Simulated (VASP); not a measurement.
Write the native input for VASP 6.6.1 that does the following.

```
Task                   : single point
Functional             : PBE
Potentials or basis    : VASP PAW PBE potentials, release 64 (W_sv, S)
Cutoff                 : 520 eV
k mesh                 : 12 × 12 × 2
Occupations            : gaussian, width 0.02 eV
Spin                   : no spin polarisation
Dipole correction      : no
Further INCAR settings : ALGO = Normal; EDIFF = 1e-06; NBANDS = 35
```

The structure of WS2 lies in POSCAR:

```
WS2
1.0
    2.9965086469      0.0000000000      0.0000000000
   -1.4982543235      2.5950526109      0.0000000000
    0.0000000000      0.0000000000     15.4561184024
W S
2 4
Direct
    0.3333333333      0.6666666667      0.2500000000
    0.6666666667      0.3333333333      0.7500000000
    0.3333333333      0.6666666667      0.6436738748
    0.6666666667      0.3333333333      0.1436738748
    0.3333333333      0.6666666667      0.8563261252
    0.6666666667      0.3333333333      0.3563261252
```

This cell differs from its parent crystal: biaxial strain in the a-b plane: -6.0 %, then relaxed in part.

The input as run:

INCAR

```
ALGO     = Normal         # electronic algorithm
EDIFF    = 1E-6           # SCF threshold, eV
ENCUT    = 520            # plane-wave cutoff, eV
GGA      = PE             # functional
ISIF     = 2              # what is computed and relaxed
ISMEAR   = 0              # smearing method
LASPH    = True           # aspherical terms in the spheres
LCHARG   = False          # write CHGCAR
LREAL    = False          # projectors in reciprocal space
LWAVE    = False          # write WAVECAR
NBANDS   = 35             # bands
NELM     = 100            # most SCF steps
PREC     = Accurate       # precision mode
SIGMA    = 0.02           # smearing width, eV
```

KPOINTS

```
k-points
0
Gamma
  12 12 2
```

Potentials or basis: VASP PAW PBE potentials, release 64 (W_sv, S).

Run with:

```sh
$ cat potpaw_PBE.64/W_sv/POTCAR potpaw_PBE.64/S/POTCAR > POTCAR
$ mpirun -np 1 vasp_std > vasp.out
```

Results of the run:

```json
{"Pressure": "11.8 GPa", "Largest force": "0.005 eV/Å", "Band gap on the k mesh": "1.47 eV (least direct gap 2.33 eV)"}
```

Caveat: the cell differs from its parent crystal (biaxial strain in the a-b plane: -6.0 %, then relaxed in part); the stress differs along the axes, from -0 to 18 GPa; spin-orbit coupling is left out, which moves the levels of the heavy elements; this functional lacks dispersion, which binds layers or chains, so the pressure and a relaxed spacing across them are unreliable.

Wall time 60 s on 1 thread of Intel(R) Xeon(R) 6975P-C (Granite Rapids), with other jobs on the host, peak memory 0.31 GiB.
